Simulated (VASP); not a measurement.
Set up this calculation in VASP 6.6.1, as the native input.

```
Task                   : single point
Functional             : PBE
Potentials or basis    : VASP PAW PBE potentials, release 64 (Br)
Cutoff                 : 520 eV
k mesh                 : 14 × 14 × 6
Occupations            : gaussian, width 0.1 eV
Spin                   : no spin polarisation
Dipole correction      : no
Further INCAR settings : ALGO = Normal; EDIFF = 1e-07; NBANDS = 22
```

The structure of Br lies in POSCAR:

```
Br
1.0
    2.3381695239     -1.7910930288      0.0000000000
    2.3381695239      1.7910930288      0.0000000000
    0.0000000000      0.0000000000      7.1760675745
Br
4
Direct
    0.2500000000      0.7500000000      0.6250000000
    0.7500000000      0.2500000000      0.3750000000
    0.2500000000      0.7500000000      0.1250000000
    0.7500000000      0.2500000000      0.8750000000
```

One way to write it, as run:

INCAR

```
SYSTEM = Br
ALGO     = Normal         ! electronic algorithm
EDIFF    = 1E-7           ! SCF threshold, eV
ENCUT    = 520            ! plane-wave cutoff, eV
GGA      = PE             ! functional
ISIF     = 2              ! what is computed and relaxed
ISMEAR   = 0              ! smearing method
LASPH    = .True.         ! aspherical terms in the spheres
LCHARG   = .False.        ! write CHGCAR
LREAL    = .False.        ! projectors in reciprocal space
LWAVE    = .False.        ! write WAVECAR
NBANDS   = 22             ! bands
NELM     = 100            ! most SCF steps
PREC     = Accurate       ! precision mode
SIGMA    = 0.1            ! smearing width, eV
```

KPOINTS

```
k-points
0
Gamma
  14 14 6
  0 0 0
```

Potentials or basis: VASP PAW PBE potentials, release 64 (Br).

Command:

```sh
$ cat potpaw_PBE.64/Br/POTCAR > POTCAR
$ mpirun -np 1 vasp_std > vasp.out
```

Results of the run:

```yaml
Pressure: 72.1 GPa
Band_gap_on_the_k_mesh: zero (bands 14 and 15 overlap by 2.86 eV)
```

Caveat: the cell stands under pressure.

It took 82 s on 1 thread of Intel(R) Xeon(R) 6975P-C (Granite Rapids) (shared host), peak memory 0.33 GiB.
